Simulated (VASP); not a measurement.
Here is a VASP 6.6.1 calculation.

INCAR

```
ALGO = Normal ; EDIFF = 1E-6
ENCUT = 500 ; GGA = CA
GGA_COMPAT = False ; ISIF = 2
ISMEAR = 0 ; LASPH = True
LCHARG = False ; LREAL = False
LWAVE = False ; NBANDS = 16
NELM = 120 ; PREC = Accurate
SIGMA = 0.01
```

The input KPOINTS:

```
k-points
0
Gamma
  4 4 4
```

POSCAR

```
AgBr
1.0
    0.0000000000      2.8701500000      2.8701500000
    2.8701500000      0.0000000000      2.8701500000
    2.8701500000      2.8701500000      0.0000000000
Ag Br
1 1
Direct
    0.0000000000      0.0000000000      0.0000000000
    0.5000000000      0.5000000000      0.5000000000
```

Potentials or basis: VASP PAW LDA potentials, release 64 (Ag, Br).

The run is started by

```console
$ cat potpaw_LDA.64/Ag/POTCAR potpaw_LDA.64/Br/POTCAR > POTCAR
$ mpirun -np 1 vasp_std > vasp.out
```

**Question.** What does it give for the band gap on the k mesh?

**Answer.** 0.40 eV (least direct gap 2.32 eV).

**Question.** What does it give for the pressure?

**Answer.** -3.8 GPa.

Caveat: the k points lie up to 0.47 Å⁻¹ apart. A k mesh can miss the band edges.

Cost: the LDA single point behind this (2 atoms in its input) took 10 s of wall time on one MPI rank of AMD EPYC 7R43 (Zen 3). The host was shared with other jobs, which can slow a run.
